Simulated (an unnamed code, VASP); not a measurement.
**TePb in VASP and in the unnamed code**

```
CELL_PARAMETERS angstrom
0.00000 3.23100 3.23100
3.23100 0.00000 3.23100
3.23100 3.23100 0.00000
ATOMIC_POSITIONS crystal
Te 0.50000 0.50000 0.50000
Pb 0.00000 0.00000 0.00000
```

Alike in both runs: task relaxation of cell and atoms; functional LDA; k mesh 14 × 14 × 14; occupations fermi-dirac, width 0.1 eV; no spin polarisation.

```csv
,VASP,unnamed code
version,VASP 6.6.1,unnamed code
potentials or method,"VASP PAW LDA potentials, release 64 (Te, Pb_d)","PAW with the unnamed code's default frozen-core files, scalar-relativistic"
plane-wave cutoff (eV),600,420
valence electrons in the cell,20,30
```

VASP gave:

- relaxed volume (Å³/atom): 32.54
- relaxed length of the cell vector where the two differ most in proportion (Å): 4.515

Task: Which values does the unnamed code return?

Result: Relaxed volume (Å³/atom): 32.49; relaxed length of the cell vector where the two differ most in proportion (Å): 4.513.

LDA's correlation is that of Perdew and Zunger in VASP and of Perdew and Wang (1992) in the unnamed code. VASP's potentials hold 20 valence electrons a cell and the unnamed code's 30, so a difference there can come from the potentials and not from the codes.

Neither program's run includes spin-orbit coupling.

Cost of the runs:

|  | VASP | unnamed code |
| --- | --- | --- |
| wall time | not given | 20 s |
| run on | 1 core | 1 thread |
| processor | Intel Xeon Platinum 8259CL (Skylake/Cascade Lake) | Intel Xeon Platinum 8488C (Sapphire Rapids) |
| launch command | `mpirun -np 1 vasp_std > vasp.out` | `dft run input.yaml --threads 1 --pin off --max-ram 3072MiB --backend cpu --events-out ev --progress --plain --runs-dir out` |

Each run was timed once on a host shared with other jobs, which can slow it. The unnamed code's time covers its whole relaxation, of 4 steps. The unnamed code was a development build. These times show the scale of the cost.
